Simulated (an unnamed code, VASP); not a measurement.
## MnInCu: VASP beside the unnamed code

The input INCAR:

```
SYSTEM = MnInCu
ALGO = Normal
EDIFF = 1E-6
EDIFFG = -0.04
ENCUT = 600
GGA = PE
IBRION = 2
ISIF = 3
ISMEAR = 0
ISPIN = 2
LASPH = .TRUE.
LCHARG = .FALSE.
LMAXMIX = 4
LORBIT = 11
LREAL = .FALSE.
LWAVE = .FALSE.
MAGMOM = 4 0 0
NELM = 150
NSW = 90
PREC = Accurate
SIGMA = 0.1
```

Contents of KPOINTS:

```
k-points
0
G
  6 6 4
  0 0 0
```

Contents of POSCAR:

```
MnInCu
1.0
    2.1834493600     -2.8878375500      0.0000000000
    2.1834493600      2.8878375500      0.0000000000
    0.0000000000      0.0000000000      4.4360766900
Mn In Cu
1 1 1
Direct
    0.0000000000      0.0000000000      0.0000000000
    0.5000000000      0.5000000000      0.0000000000
    0.0000000000      0.0000000000      0.5000000000
```

Input for the unnamed code:

```yaml
crystal:
  lattice:
    - [2.18344936, -2.88783755, 0.0]
    - [2.18344936, 2.88783755, 0.0]
    - [0.0, 0.0, 4.43607669]
  atoms:
    - { symbol: Mn, position: [0.0, 0.0, 0.0], spin: 4.0 }
    - { symbol: In, position: [0.5, 0.5, 0.0] }
    - { symbol: Cu, position: [0.0, 0.0, 0.5] }
basis:
  ecutwfc: 420
kpoints:
  mp_grid: { grid: [6, 6, 4] }
hamiltonian:
  xc: pbe
scf:
  occupations: { method: gaussian, width: 0.1 }
  lower_state_search: "off"
output:
  forces: true
  stress: true
  eigenvalues: true
  populations: true
magnetization:
  spin_polarized: true
relax:
  adjacent_minimum: "off"
  f_tol: 0.04
  max_steps: 70
  cell: { stress_tol: 0.4 }
```

Alike in both runs: task relaxation of cell and atoms; functional PBE; k mesh 6 × 6 × 4; occupations gaussian, width 0.1 eV; collinear spin.

|  | VASP | unnamed code |
| --- | --- | --- |
| version | VASP 6.6.1 | unnamed code |
| potentials or method | VASP PAW PBE potentials, release 64 (Mn_pv, In_d, Cu), cutoff 600 eV | scalar-relativistic, plane waves, PAW |
| valence electrons in the cell | 37 | 47 |

VASP gave:

```
gap on the k mesh at the Fermi level, each at its own relaxed structure (eV) : none
net moment per atom (μB)                                                     : 1.18
size of the moment on the site where the two differ most (μB)                : 3.36
relaxed volume (Å³/atom)                                                     : 22.78
relaxed cell length with the largest relative difference (Å)                 : 4.845
```

Task: Which values does the unnamed code return?

Result: gap on the k mesh at the Fermi level, each at its own relaxed structure (eV): none; net moment per atom (μB): 1.18; size of the moment on the site where the two differ most (μB): 3.22; relaxed volume (Å³/atom): 22.79; relaxed cell length with the largest relative difference (Å): 4.832.

Site moments also hang on the region over which each program counts them. A gap of «none» marks a metal or a gap that the smearing closes. VASP's potentials hold 37 valence electrons a cell and the unnamed code's 47, so a difference there can come from the potentials and not from the codes.

Noted on VASP's run: the volume moved by over 15 %.

How long it took:

- unnamed code: 123 s of wall time on 1 thread of an Arm Neoverse V1, started by `dft run input.yaml --threads 1 --pin off --max-ram 2560MiB --backend cpu --events-out ev --progress --plain --runs-dir out`.

Each time is that of a single run on a shared host, so it is rough. The unnamed code's time covers its whole relaxation, of 11 steps. The unnamed code was a development build.
